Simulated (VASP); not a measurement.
A run of VASP 6.6.1 is set up as follows.

File INCAR:

```
SYSTEM = Hf2Pd2Se2Br2O3
  PREC = Accurate
  ENCUT = 520
  EDIFF = 1E-6
  ISMEAR = -1
  SIGMA = 0.05
  LREAL = .FALSE.
  LASPH = .TRUE.
  NELM = 60
  ALGO = Normal
  ISIF = 2
  LWAVE = .FALSE.
  LCHARG = .TRUE.
  GGA = PE
  LELF = .TRUE.
  LVHAR = .TRUE.
  NBANDS = 53
```

File KPOINTS:

```
Automatic mesh
0
G
  4 4 2
  0 0 0
```

File POSCAR:

```
Hf2Pd2Se2Br2O3
1.0
    5.6414266042      0.0000000000      0.0000000000
   -2.8207084042      4.8856171462      0.0000000000
    0.0000000000      0.0000000000      8.3514319823
Hf Pd Se Br O
2 2 2 2 3
Direct
    0.3333300000      0.6666700000      0.5420100000
    0.6666700000      0.3333300000      0.5420100000
    0.3333300000      0.6666700000      0.1288000000
    0.6666700000      0.3333300000      0.1288000000
    0.3333300000      0.6666700000      0.8557200000
    0.6666700000      0.3333300000      0.8557200000
    0.0000000000      0.0000000000      0.1389500000
    0.0000000000      0.0000000000      0.6538400000
    0.5000000000      0.0000000000      0.4296300000
    0.0000000000      0.5000000000      0.4296300000
    0.5000000000      0.5000000000      0.4296300000
```

Potentials or basis: VASP PAW PBE potentials, release 64 (Hf_pv, Pd, Se, Br, O).

Command:

```sh
$ cat potpaw_PBE.64/Hf_pv/POTCAR potpaw_PBE.64/Pd/POTCAR potpaw_PBE.64/Se/POTCAR potpaw_PBE.64/Br/POTCAR potpaw_PBE.64/O/POTCAR > POTCAR
$ mpirun -np 1 vasp_std > vasp.out
```

Task: Estimate the pressure.

Result: 5.0 GPa.

Task: What does it give for the largest force?

Result: 1.087 eV/Å.

Task: Predict the band gap on the k mesh.

Result: Zero (bands 42 and 43 overlap by 0.10 eV).

Stress tensor (GPa, compression positive):
```
4.65 0.00 0.00
0.00 4.65 0.00
0.00 0.00 5.84
```

Caveat: the k points lie up to 0.38 Å⁻¹ apart; spin-orbit coupling is left out, which moves the levels of the heavy elements; forces of over 1 eV/Å act on the atoms, so gaps and moduli don't describe the material at rest.

Cost: the PBE single point behind this (11 atoms in its input) took 2.6 min (wall time) on one MPI rank of Intel Xeon 6975P-C (Granite Rapids). The host was shared, so the time is rough.
